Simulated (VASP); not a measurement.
**Zr2SiO4: single point with PBE+D3(BJ)**

System: Zr2SiO4, a slab with vacuum.

```
CELL_PARAMETERS angstrom
3.59744 0.00000 0.00000
-1.79872 3.11548 0.00000
0.00000 0.00000 21.37284
ATOMIC_POSITIONS crystal
O 0.00000 0.00000 0.18715
O 0.33333 0.66667 0.25587
O 0.66667 0.33333 0.31980
O 0.00000 0.00000 0.39175
Zr 0.66667 0.33333 0.22151
Zr 0.33333 0.66667 0.35464
Si 0.00000 0.33333 0.53212
```

| Item | Value |
| --- | --- |
| Program | VASP 6.6.1 |
| Task | single point |
| Functional | PBE |
| Dispersion | D3(BJ) |
| Potentials or basis | VASP PAW PBE potentials, release 64 (O, Zr_sv, Si) |
| Cutoff | 520 eV |
| k mesh | 9 × 9 × 1 |
| Occupations | gaussian, width 0.05 eV |
| Spin | collinear spin |
| Starting moments | [0.0, 0.0, 0.0, 0.0, 0.0, 0.0, 2.0] μB |
| Dipole correction | yes |
| Further INCAR settings | ALGO = Normal; EDIFF = 1e-06; NBANDS = 39; NELMDL = -8 |

| Property | Result |
| --- | --- |
| Largest force | 0.593 eV/Å |
| Band gap on the k mesh | zero (filled and empty bands overlap) |
| Net moment | 0.01 μB per cell |
| Valence electrons inside the program's atomic spheres | O 5.02, 5.12, 5.11, 5.00; Zr 9.53, 9.51; Si 1.44 |
| Dispersion energy per atom | -0.199 eV |

Forces on the atoms (eV/Å):
```
O    0.000 -0.001 -0.593
O   -0.002 -0.001  0.245
O   -0.017  0.009  0.031
O   -0.055  0.043 -0.049
Zr  -0.001  0.000  0.263
Zr   0.036  0.014  0.281
Si   0.038 -0.064 -0.179
```

Levels at points of the mesh, in eV from the Fermi level:
Spin up:
| k point | band 24 | band 25 | band 26 | band 27 | band 28 | band 29 |
| --- | --- | --- | --- | --- | --- | --- |
| (0.00, 0.00, 0.00) | -3.03 | -3.03 | -0.75 | 1.18 | 1.18 | 1.58 |
Spin down:
```csv
k point,band 22,band 23,band 24,band 25,band 26,band 27,band 28,band 29,band 30,band 31
"(0.00, 0.00, 0.00)",-3.47,-3.47,-3.03,-3.03,-0.75,1.18,1.18,1.58,1.58,2.52
```

Wall time 32 min on 4 MPI ranks on Oxide Virtual Turin-like Processor, with other jobs on the host, peak memory 0.84 GiB a rank.
